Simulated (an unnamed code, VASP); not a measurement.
**Cd: VASP beside the unnamed code**

File INCAR:

```
SYSTEM = Cd
PREC = Accurate
ENCUT = 520
EDIFF = 1E-6
ISMEAR = 0
SIGMA = 0.15
LREAL = .FALSE.
LASPH = .TRUE.
NELM = 100
ALGO = Normal
ISIF = 2
LWAVE = .FALSE.
LCHARG = .FALSE.
GGA = PE
NBANDS = 12
```

KPOINTS

```
regular mesh
0
G
  18 18 18
  0 0 0
```

The input POSCAR:

```
Cd
1.0
    0.0000000000      2.1410486412      2.4986037642
    2.1410486412      0.0000000000      2.4986037642
    2.1410486412      2.1410486412      0.0000000000
Cd
1
Direct
    0.0000000000      0.0000000000      0.0000000000
```

Input for the unnamed code:

```yaml
crystal:
  lattice:
    - [0.0, 2.1410486412, 2.4986037642]
    - [2.1410486412, 0.0, 2.4986037642]
    - [2.1410486412, 2.1410486412, 0.0]
  atoms:
    - { symbol: Cd, position: [0.0, 0.0, 0.0] }
basis:
  ecutwfc: 420
kpoints:
  mp_grid: { grid: [18, 18, 18] }
hamiltonian:
  xc: pbe
scf:
  occupations: { method: gaussian, width: 0.15 }
output:
  forces: true
  stress: true
  eigenvalues: true
```

Alike in both runs: task single point; functional PBE; k mesh 18 × 18 × 18; occupations gaussian, width 0.15 eV; no spin polarisation.

|  | VASP | unnamed code |
| --- | --- | --- |
| version | VASP 6.6.1 | unnamed code |
| potentials or method | VASP PAW PBE potentials, release 64 (Cd) | scalar-relativistic, plane waves, PAW |
| plane-wave cutoff (eV) | 520 | 420 |
| valence electrons in the cell | 12 | 20 |

The unnamed code gave:

```
gap on the k mesh at the Fermi level (eV)                     : none
pressure (GPa)                                                : 0.9
traceless stress, the component that is largest in VASP (GPa) : -2.58
```

What did VASP give for the same quantities?

gap on the k mesh at the Fermi level (eV): none; pressure (GPa): 1.2; traceless stress, the component that is largest in VASP (GPa): -2.63.

A gap of «none» marks a metal or a gap that the smearing closes. With one functional, cell and mesh, what is left measures potentials, basis and numerics. VASP's potentials hold 12 valence electrons a cell and the unnamed code's 20, so a difference there can come from the potentials and not from the codes.

Run times:

|  | VASP | unnamed code |
| --- | --- | --- |
| wall time | not given | 5.6 s |
| run on | 1 core | 1 thread |
| processor | AMD EPYC 7R13 | Arm Neoverse V2 |
| launch command | `mpirun -np 1 vasp_std > vasp.out` | `dft run input.yaml --threads 1 --pin off --max-ram 2048MiB --backend cpu --events-out ev --progress --plain --runs-dir out` |

Each run was timed once on a shared host, so it is rough. A run may also have computed things that aren't shown. The unnamed code was a development build. These times show the scale of the cost.
